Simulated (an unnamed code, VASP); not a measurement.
Two plane-wave programs on Ir

```
CELL_PARAMETERS angstrom
0.00000 -1.90541 -1.90541
0.00000 1.90541 -1.90541
3.81081 0.00000 0.00000
ATOMIC_POSITIONS crystal
Ir 0.50504 0.49496 0.50000
Ir 0.99496 0.00504 0.00000
```

Change from the starting cell: mode 4 frozen in at -0.019 Å and mode 6 at +0.000 Å (largest displacements).

Alike in both runs: task single point; functional LDA; k mesh 16 × 16 × 12; occupations gaussian, width 0.15 eV; no spin polarisation.

```csv
,VASP,unnamed code
version,VASP 6.6.1,unnamed code
potentials or method,"VASP PAW LDA potentials, release 64 (Ir)","scalar-relativistic, plane waves, PAW"
plane-wave cutoff (eV),520,420
valence electrons in the cell,18,34
```

```csv
,VASP,unnamed code,unnamed code less VASP
gap on the k mesh at the Fermi level (eV),none,none,-
pressure (GPa),3.0,0.3,-2.68
"traceless stress, the component that is largest in VASP (GPa)",-0.18,-0.18,0.000
rms of the force components (eV/Å),0.185,0.181,-0.0043
```

The unnamed code warns that its potentials were made for another functional, while VASP's fit it. LDA's correlation is that of Perdew and Zunger in VASP and of Perdew and Wang (1992) in the unnamed code. Atom by atom the forces differ by 0.004 eV/Å (rms over components). A gap of «none» marks a metal or a gap that the smearing closes. VASP's potentials hold 18 valence electrons a cell and the unnamed code's 34, so a difference there can come from the potentials and not from the codes.

Spin-orbit coupling is off throughout.

How long it took:

|  | VASP | unnamed code |
| --- | --- | --- |
| wall time | not given | 12 s |
| run on | 1 core | 2 threads |
| processor | AMD EPYC 9R45 (Zen 5) | Arm Neoverse N1 |
| launch command | `mpirun -np 1 vasp_std > vasp.out` | `dft run input.yaml --threads 2 --pin off --max-ram 4096MiB --backend cpu --events-out ev --progress --plain --runs-dir out` |

Each time is that of a single run on a host shared with other jobs, which can slow it. A time includes anything else that the run computed. The unnamed code was a development build. These times show the scale of the cost.
